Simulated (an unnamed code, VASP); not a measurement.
# MoS2: VASP beside the unnamed code

The input INCAR:

```
PREC     = Accurate       # precision mode
ENCUT    = 520            # plane-wave cutoff, eV
EDIFF    = 1E-7           # SCF threshold, eV
ISMEAR   = 0              # smearing method
SIGMA    = 0.1            # smearing width, eV
LREAL    = False          # projectors in reciprocal space
LASPH    = True           # aspherical terms in the spheres
NELM     = 60             # most SCF steps
ALGO     = Normal         # electronic algorithm
ISIF     = 2              # what is computed and relaxed
LWAVE    = False          # write WAVECAR
LCHARG   = False          # write CHGCAR
GGA      = PE             # functional
IVDW     = 12             # dispersion correction
NBANDS   = 20             # bands
```

File KPOINTS:

```
regular mesh
0
Gamma
  18 18 8
```

Contents of POSCAR:

```
MoS2
1.0
    3.2274645616      0.0000000000      0.0000000000
   -1.6137322808      2.7950663001      0.0000000000
    0.0000000000      0.0000000000      6.3124734200
Mo S
1 2
Direct
    0.0000000000      0.0000000000      0.5000000000
    0.3333333300      0.6666666700      0.2553193200
    0.6666666700      0.3333333300      0.7446806800
```

Input for the unnamed code:

```yaml
crystal:
  lattice:
    - [3.2274645616, 0.0, 0.0]
    - [-1.6137322808, 2.7950663001, 0.0]
    - [0.0, 0.0, 6.31247342]
  atoms:
    - { symbol: Mo, position: [0.0, 0.0, 0.5] }
    - { symbol: S, position: [0.33333333, 0.66666667, 0.25531932] }
    - { symbol: S, position: [0.66666667, 0.33333333, 0.74468068] }
basis:
  ecutwfc: 420
kpoints:
  mp_grid: { grid: [18, 18, 8] }
hamiltonian:
  xc: pbe
  dispersion: d3bj
scf:
  occupations: { method: gaussian, width: 0.1 }
output:
  forces: true
  stress: true
  eigenvalues: true
  populations: true
```

Alike in both runs: task single point; functional PBE; dispersion D3(BJ); k mesh 18 × 18 × 8; occupations gaussian, width 0.1 eV; no spin polarisation.

```csv
,VASP,unnamed code
version,VASP 6.6.1,unnamed code
potentials or method,"VASP PAW PBE potentials, release 64 (Mo_sv, S)","scalar-relativistic, plane waves, PAW"
plane-wave cutoff (eV),520,420
valence electrons in the cell,26,26
```

The unnamed code gave:

```
gap on the k mesh at the Fermi level (eV)                     : none
pressure (GPa)                                                : -2.2
traceless stress, the component that is largest in VASP (GPa) : 1.74
rms of the force components (eV/Å)                            : 0.119
```

Problem. What did VASP give for the same quantities?

Solution. gap on the k mesh at the Fermi level (eV): none; pressure (GPa): -2.3; traceless stress, the component that is largest in VASP (GPa): 1.75; rms of the force components (eV/Å): 0.115.

Atom by atom the forces differ by 0.004 eV/Å (rms over components). A gap of «none» marks a metal or a gap that the smearing closes.

Time and hardware:

|  | VASP | unnamed code |
| --- | --- | --- |
| wall time | not given | 10 s |
| run on | 1 core | 1 thread |
| processor | Intel Xeon 6975P-C (Granite Rapids) | Intel Xeon Platinum 8488C (Sapphire Rapids) |
| launch command | `mpirun -np 1 vasp_std > vasp.out` | `dft run input.yaml --threads 1 --pin off --max-ram 2560MiB --backend cpu --events-out ev --progress --plain --runs-dir out` |

Each time is that of a single run on a host shared with other jobs, which can slow it. A run may also have computed things that aren't shown. The unnamed code was a development build. These times show the scale of the cost.
